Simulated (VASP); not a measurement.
# ZnO (P6_3mc) in VASP: relaxation of cell and atoms with LDA

Aim: the relaxation of cell and atoms of ZnO with LDA.

All numbers are computed with VASP 6.6.1; they aren't measurements. Logs are shortened: lines on timing, memory, paths and dates and some standing lists are left out, and cuts for length are marked.

### 1 The cell of the first run

The structure is hexagonal, space group P6_3mc (No. 186). Conventional cell: a = 3.249 Å, b = 3.249 Å, c = 5.206 Å, α = 90.00°, β = 90.00°, γ = 120.00°. Zn (site symmetry 3m) has 4 O at 1.97 to 1.98 Å within 2.6 Å. Within 2.6 Å of O (site symmetry 3m) lie 4 Zn at 1.97 to 1.98 Å.

### 2 Relaxation of cell and atoms, LDA

Contents of INCAR:

```
SYSTEM = ZnO
PREC = Accurate
ENCUT = 600
EDIFF = 1E-7
ISMEAR = 0
SIGMA = 0.01
LREAL = .False.
LASPH = .True.
NELM = 120
ALGO = Normal
ISIF = 3
LWAVE = .False.
LCHARG = .False.
IBRION = 2
NSW = 80
EDIFFG = -0.01
ISYM = 0
GGA_COMPAT = .False.
NELMIN = 4
```

Contents of KPOINTS:

```
Automatic mesh
0
Gamma
  4 4 2
  0.5 0.5 0.5
```

Contents of POSCAR:

```
ZnO
1.0
    3.2493080000      0.0000000000      0.0000000000
   -1.6246540000      2.8139832727      0.0000000000
    0.0000000000      0.0000000000      5.2057090000
Zn O
2 2
Direct
    0.3333333333      0.6666666667      0.5000000000
    0.6666666667      0.3333333333      0.0000000000
    0.6666666667      0.3333333333      0.3790100000
    0.3333333333      0.6666666667      0.8790100000
```

Potentials or basis: VASP PAW LDA potentials, release 64 (Zn, O).

Started as:

```sh
$ cat potpaw_LDA.64/Zn/POTCAR potpaw_LDA.64/O/POTCAR > POTCAR
$ mpirun -np 1 vasp_std > vasp.out
```

OUTCAR:

```text
SYSTEM = ZnO
   PREC = Accurate
   ENCUT = 600
   EDIFF = 1E-7
   ISMEAR = 0
   LREAL = .False.
   LASPH = .True.
   NELM = 120
   ISIF = 3
   IBRION = 2
   NSW = 80
   EDIFFG = -0.01
   ISYM = 0
   NELMIN = 4

 ion  position               nearest neighbor table
   1  0.333  0.667  0.500-   4 1.97   3 1.98   3 1.98   3 1.98
   2  0.667  0.333  0.000-   3 1.97   4 1.98   4 1.98   4 1.98
   3  0.667  0.333  0.379-   2 1.97   1 1.98   1 1.98   1 1.98
   4  0.333  0.667  0.879-   1 1.97   2 1.98   2 1.98   2 1.98

IMPORTANT INFORMATION: All symmetrisations will be switched off!
NOSYMM: (Re-)initialisation of all symmetry stuff for point group C_1.

----------------------------------------------------------------------------------------

                                     Primitive cell

  volume of cell :      47.5984

  direct lattice vectors                    reciprocal lattice vectors
     3.249308000  0.000000000  0.000000000     0.307757836  0.177684070  0.000000000
    -1.624654000  2.813983273  0.000000000     0.000000000  0.355368139  0.000000000
     0.000000000  0.000000000  5.205709000     0.000000000  0.000000000  0.192096792

  length of vectors
     3.249308000  3.249308000  5.205709000     0.355368139  0.355368139  0.192096792

  position of ions in fractional coordinates (direct lattice)
     0.333333333  0.666666667  0.500000000
     0.666666667  0.333333333  0.000000000
     0.666666667  0.333333333  0.379010000
     0.333333333  0.666666667  0.879010000

  ion indices of the primitive-cell ions
   primitive index   ion index
                 1           1
                 2           2
                 3           3
                 4           4

----------------------------------------------------------------------------------------

 KPOINTS: Automatic mesh

Automatic generation of k-mesh.
 Grid dimensions read from file:
 generate k-points for:    4    4    2

 Generating k-lattice:

  Cartesian coordinates                     Fractional coordinates (reciprocal lattice)
     0.076939459  0.044421017  0.000000000     0.250000000  0.000000000  0.000000000
     0.000000000  0.088842035  0.000000000     0.000000000  0.250000000  0.000000000
     0.000000000  0.000000000  0.096048396     0.000000000  0.000000000  0.500000000

  Length of vectors
     0.088842035  0.088842035  0.096048396

  Shift w.r.t. Gamma in fractional coordinates (k-lattice)
     0.500000000  0.500000000  0.500000000

 Subroutine IBZKPT returns following result:
 ===========================================

 Found     48 irreducible k-points:

 Following reciprocal coordinates:
            Coordinates               Weight
  0.125000  0.125000  0.250000      2.000000
 -0.125000  0.250000  0.250000      2.000000
 -0.250000  0.125000  0.250000      2.000000
 -0.125000 -0.125000  0.250000      2.000000
  0.125000 -0.250000  0.250000      2.000000
  0.250000 -0.125000  0.250000      2.000000
[... 16 lines left out ...]
  0.125000  0.250000  0.250000      2.000000
 -0.250000  0.375000  0.250000      2.000000
 [... further k-points ...]
   k-points           NKPTS =     48   k-points in BZ     NKDIM =     48   number of bands    NBANDS=     22
   number of dos      NEDOS =    301   number of ions     NIONS =      4
   total plane-waves  NPLWV =  32928
   dimension x,y,z NGX =    28 NGY =   28 NGZ =   42
   dimension x,y,z NGXF=    56 NGYF=   56 NGZF=   84
   ions per type =               2   2
   NGX,Y,Z   is equivalent  to a cutoff of  14.33, 14.33, 13.41 a.u.
   NGXF,Y,Z  is equivalent  to a cutoff of  28.65, 28.65, 26.83 a.u.
 SYSTEM =  ZnO
   PREC   = accura    normal or accurate (medium, high low for compatibility)
   ISTART =      0    job   : 0-new  1-cont  2-samecut
   ICHARG =      2    charge: 1-file 2-atom 10-const
   ISPIN  =      1    spin polarized calculation?
   LNONCOLLINEAR =      F non collinear calculations
   LSORBIT =      F    spin-orbit coupling
   LASPH  =      T    aspherical Exc in radial PAW
   ENCUT  =  600.0 eV  44.10 Ry    6.64 a.u.   6.49  6.49 10.40*2*pi/ulx,y,z
   NELM   =    120;   NELMIN=  4; NELMDL= -5     # of ELM steps
   EDIFF  = 0.1E-06   stopping-criterion for ELM
   LREAL  =      F    real-space projection
   EDIFFG = -.1E-01   stopping-criterion for IOM
   NSW    =     80    number of steps for IOM
   IBRION =      2    ionic relax: 0-MD 1-quasi-New 2-CG
   NFREE  =      1    steps in history (QN), initial steepest desc. (CG)
   ISIF   =      3    stress and relaxation
   ISYM   =      0    0-nonsym 1-usesym 2-fastsym
   POTIM  = 0.5000    time-step for ionic-motion
   TEBEG  =    0.0;   TEEND  =   0.0 temperature during run
   PSTRESS=    0.0 pullay stress
   NELECT =      36.0000    total number of electrons
   NUPDOWN=      -1.0000    fix difference up-down
   EMIN   =  10.00;   EMAX   =-10.00  energy-range for DOS
   EFERMI =   0.00;   METHOD = LEGACY
   ISMEAR =     0;   SIGMA  =   0.01  broadening in eV -4-tet -1-fermi 0-gaus
   EFERMI_NEDOS =   21; number of points for ismear=-14 and -15
   IALGO  =     38    algorithm
   IMIX   =      4    mixing-type and parameters
     AMIX     =   0.40;   BMIX     =  1.00
     AMIX_MAG =   1.60;   BMIX_MAG =  1.00
  volume/ion in A,a.u.               =      11.90        80.30
  Fermi-wavevector in a.u.,A,eV,Ry     =   1.491574  2.818667 30.270160  2.224794
  Thomas-Fermi vector in A             =   2.604212
   LORBIT       =      0    0 simple, 1 ext, 2 COOP (PROOUT), +10 PAW based schemes
   GGA     = CA    functional components
   LHFCALC =     F    Hartree Fock is set to
   AEXX    =    0.0000 exact exchange contribution
   IVDW    =     0    specifies the selected vdW correction
   LEPSILON=     F    determine dielectric tensor
   LRPA    =     F    only Hartree local field effects (RPA)
 conjugate gradient relaxation of ions
 non-spin polarized calculation
 Gauss-broadening in eV      SIGMA  =   0.01
  energy-cutoff  :      600.00
  volume of cell :       47.60
 maximum number of plane-waves:      1604
 NGX is ok and might be reduce to    28

--------------------------------------- Ionic step        1  -------------------------------------------

 number of electron      36.0000008 magnetization

 Free energy of the ion-electron system (eV)
  ---------------------------------------------------
  ext. energy  EPLUGINS =         0.00000000
  ---------------------------------------------------
  free energy    TOTEN  =       -21.13360093 eV

  energy without entropy =      -21.13360093  energy(sigma->0) =      -21.13360093

------------------------ aborting loop because EDIFF is reached ----------------------------------------

  FORCE on cell =-STRESS in cart. coord.  units (eV):
  Direction    XX          YY          ZZ          XY          YZ          ZX
  --------------------------------------------------------------------------------------
  -------------------------------------------------------------------------------------
  Total       -2.0529703     -2.0529718     -1.4579521     -0.0000012     -0.0000007     -0.0000001
  in kB      -69.1036485    -69.1036992    -49.0751404     -0.0000388     -0.0000236     -0.0000044
  external PRESSURE =     -62.4274960 kB  Pullay stress =       0.0000000 kB
[... 95 lines left out ...]
  FREE ENERGIE OF THE ION-ELECTRON SYSTEM (eV)
  ---------------------------------------------------
  free  energy   TOTEN  =       -21.1750722645 eV

  energy  without entropy=      -21.1750722645  energy(sigma->0) =      -21.17507226

[... ionic steps 4 to 8 ...]

--------------------------------------- Ionic step        9  -------------------------------------------

 number of electron      36.0000000 magnetization

------------------------ aborting loop because EDIFF is reached ----------------------------------------

  FORCE on cell =-STRESS in cart. coord.  units (eV):
  Direction    XX          YY          ZZ          XY          YZ          ZX
  --------------------------------------------------------------------------------------
  -------------------------------------------------------------------------------------
  Total       -0.1044547     -0.1044577     -0.0483988     -0.0000013     -0.0000003     -0.0000000
  in kB       -3.6623842     -3.6624910     -1.6969569     -0.0000442     -0.0000097     -0.0000004
  external PRESSURE =      -3.0072774 kB  Pullay stress =       0.0000000 kB
[... 61 lines left out ...]
  energy  without entropy=      -21.1754354931  energy(sigma->0) =      -21.17543549

--------------------------------------- Ionic step       11  -------------------------------------------

 number of electron      36.0000000 magnetization

 Free energy of the ion-electron system (eV)
  ---------------------------------------------------
  ext. energy  EPLUGINS =         0.00000000
  ---------------------------------------------------
  free energy    TOTEN  =       -21.17549021 eV

  energy without entropy =      -21.17549021  energy(sigma->0) =      -21.17549021

 E-fermi :   1.1460     XC(G=0): -11.6928

 val. band max:        1.0332918098   @ k =   0.1250  -0.0000   0.2500
 cond. band min:       3.8140857113   @ k =   0.1250  -0.0000   0.2500
 fundamental gap:      2.7807939015
 Fermi energy:         1.1460396444

 k-point     1 :       0.1250    0.1250    0.2500
  band No.  band energies     occupation
      1     -16.5141      2.00000
      2     -16.0387      2.00000
      3      -5.0037      2.00000
      4      -4.9142      2.00000
      5      -4.5610      2.00000
      6      -4.5468      2.00000
[... 574 lines left out ...]
      6      -4.3828      2.00000
[... 14 lines left out ...]
     21       9.9973      0.00000
     22      10.3902      0.00000

 [... further k-points ...]

------------------------ aborting loop because EDIFF is reached ----------------------------------------

  FORCE on cell =-STRESS in cart. coord.  units (eV):
  Direction    XX          YY          ZZ          XY          YZ          ZX
  --------------------------------------------------------------------------------------
  -------------------------------------------------------------------------------------
  Total        0.0053460      0.0053471      0.0306154      0.0000011     -0.0000001      0.0000001
  in kB        0.1878210      0.1878615      1.0756191      0.0000376     -0.0000022      0.0000019
  external PRESSURE =       0.4837672 kB  Pullay stress =       0.0000000 kB
[... 19 lines left out ...]
  FREE ENERGIE OF THE ION-ELECTRON SYSTEM (eV)
  ---------------------------------------------------
  free  energy   TOTEN  =       -21.1754902086 eV

  energy  without entropy=      -21.1754902086  energy(sigma->0) =      -21.17549021

 reached required accuracy - stopping structural energy minimisation
```

It used 370 s of CPU time on 1 thread of Intel Xeon 8481C, on a shared host.

Results:

```
Free energy                           : -21.1755 eV
Relaxed volume                        : 11.40 Å³/atom
Relaxed cell                          : a = 3.192 Å, b = 3.192 Å, c = 5.168 Å, α = 90.00°, β = 90.00°, γ = 120.00°
Space group after relaxing (to 0.1 Å) : P6_3mc (No. 186)
Energy gained by relaxing             : 10.5 meV/atom
Ionic steps                           : 11
Pressure after relaxing               : 0.0 GPa
Band gap on the k mesh                : 2.78 eV
```

Step by step:
| step | energy change (eV) | largest force (eV/Å) | pressure (GPa) | volume (Å³) |
| --- | --- | --- | --- | --- |
| 1 | 0.0000 | 0.0567 | -6.24 | 47.60 |
| 2 | -0.0263 | 0.0500 | 4.34 | 44.47 |
| 3 | -0.0415 | 0.0021 | -0.01 | 45.61 |
| 4 | -0.0415 | 0.0034 | 0.17 | 45.57 |
| 5 | -0.0416 | 0.0248 | 0.11 | 45.58 |
| 6 | -0.0416 | 0.0310 | 0.07 | 45.59 |
| 7 | -0.0418 | 0.0176 | -0.05 | 45.63 |
| 8 | -0.0418 | 0.0099 | -0.13 | 45.65 |
| 9 | -0.0418 | 0.0055 | -0.30 | 45.70 |
| 10 | -0.0418 | 0.0042 | -0.16 | 45.67 |
| 11 | -0.0419 | 0.0018 | 0.05 | 45.60 |

Final structure:
```
Zn O
1.0
     3.19214    0.00000    0.00000
    -1.59607    2.76447    0.00000
     0.00000    0.00000    5.16770
Zn O
2 2
Direct
  0.33333 0.66667 0.50050
  0.66667 0.33333 0.00050
  0.66667 0.33333 0.37851
  0.33333 0.66667 0.87851
```

Caveat: the k points lie up to 0.61 Å⁻¹ apart in the final cell; a shifted mesh leaves out Γ, where band edges can lie. Expect the measured gap to be larger: semilocal functionals such as LDA lack the derivative discontinuity.
